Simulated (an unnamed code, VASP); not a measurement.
# One calculation of Si3N4, two programs

The input INCAR:

```
PREC = Accurate
ENCUT = 600
EDIFF = 1E-7
ISMEAR = -1
SIGMA = 0.02
LREAL = False
LASPH = True
NELM = 120
ALGO = Normal
ISIF = 3
LWAVE = False
LCHARG = False
GGA = PS
IBRION = 2
NSW = 80
EDIFFG = -0.01
GGA_COMPAT = False
NELMIN = 4
```

Contents of KPOINTS:

```
regular mesh
0
Gamma
  6 6 6
```

Contents of POSCAR:

```
Si3N4
1.0
   -3.2626553900      3.2626553900      3.2626553900
    3.2626553900     -3.2626553900      3.2626553900
    3.2626553900      3.2626553900     -3.2626553900
N Si
8 6
Direct
    0.5628000000      0.5628000000      0.5628000000
    0.4372000000      0.5000000000      0.0000000000
    0.5000000000      0.0000000000      0.9372000000
    0.0000000000      0.4372000000      0.5000000000
    0.9372000000      0.5000000000      0.0000000000
    0.0628000000      0.0628000000      0.0628000000
    0.0000000000      0.9372000000      0.5000000000
    0.5000000000      0.0000000000      0.4372000000
    0.2500000000      0.1250000000      0.8750000000
    0.8750000000      0.2500000000      0.1250000000
    0.7500000000      0.3750000000      0.6250000000
    0.6250000000      0.7500000000      0.3750000000
    0.1250000000      0.8750000000      0.2500000000
    0.3750000000      0.6250000000      0.7500000000
```

Input for the unnamed code:

```yaml
crystal:
  lattice:
    - [-3.26265539, 3.26265539, 3.26265539]
    - [3.26265539, -3.26265539, 3.26265539]
    - [3.26265539, 3.26265539, -3.26265539]
  atoms:
    - { symbol: "N", position: [0.5628, 0.5628, 0.5628] }
    - { symbol: "N", position: [0.4372, 0.5, 0.0] }
    - { symbol: "N", position: [0.5, 0.0, 0.9372] }
    - { symbol: "N", position: [0.0, 0.4372, 0.5] }
    - { symbol: "N", position: [0.9372, 0.5, 0.0] }
    - { symbol: "N", position: [0.0628, 0.0628, 0.0628] }
    - { symbol: "N", position: [0.0, 0.9372, 0.5] }
    - { symbol: "N", position: [0.5, 0.0, 0.4372] }
    - { symbol: Si, position: [0.25, 0.125, 0.875] }
    - { symbol: Si, position: [0.875, 0.25, 0.125] }
    - { symbol: Si, position: [0.75, 0.375, 0.625] }
    - { symbol: Si, position: [0.625, 0.75, 0.375] }
    - { symbol: Si, position: [0.125, 0.875, 0.25] }
    - { symbol: Si, position: [0.375, 0.625, 0.75] }
  symmetry: { tolerance: 0.0003 }
hamiltonian:
  xc: pbesol
  pseudopotentials: { kind: paw }
basis:
  ecutwfc: 420
magnetization:
  spin_polarized: false
scf:
  occupations: { method: fermi_dirac, width: 0.02 }
kpoints:
  mp_grid: { grid: [6, 6, 6], shift: [0, 0, 0] }
output:
  forces: true
  stress: true
  eigenvalues: true
relax:
  max_steps: 60
  cell: {}
```

Alike in both runs: task relaxation of cell and atoms; functional PBEsol; k mesh 6 × 6 × 6; occupations fermi-dirac, width 0.02 eV; no spin polarisation.

```csv
,VASP,unnamed code
version,VASP 6.6.1,unnamed code
potentials or method,"VASP PAW PBE potentials, release 64 (N, Si)",PAW plane waves
plane-wave cutoff (eV),600,420
valence electrons in the cell,64,64
```

VASP gave:

- gap on the k mesh at the Fermi level, each at its own relaxed structure (eV): 3.97
- relaxed volume (Å³/atom): 9.61
- relaxed length of the cell vector where the two differ most in proportion (Å): 5.590

What did the unnamed code give for the same quantities?

gap on the k mesh at the Fermi level, each at its own relaxed structure (eV): 3.98; relaxed volume (Å³/atom): 9.60; relaxed length of the cell vector where the two differ most in proportion (Å): 5.590.

VASP's potentials were made for PBE, not for PBEsol.

Time and hardware:

|  | unnamed code | VASP |
| --- | --- | --- |
| wall time | 9.6 s | not given |
| run on | 4 threads | 1 core |
| processor | Intel Xeon Gold 6455B (Sapphire Rapids) | virtual AMD Turin |
| launch command | `dft run input.yaml --threads 4 --pin off --max-ram 10240MiB --backend cpu --events-out ev --progress --plain --runs-dir out` | `mpirun -np 1 vasp_std > vasp.out` |

Each run was timed once on a shared host, so it is rough. The unnamed code's time covers its whole relaxation, of 8 steps. The unnamed code was a development build.
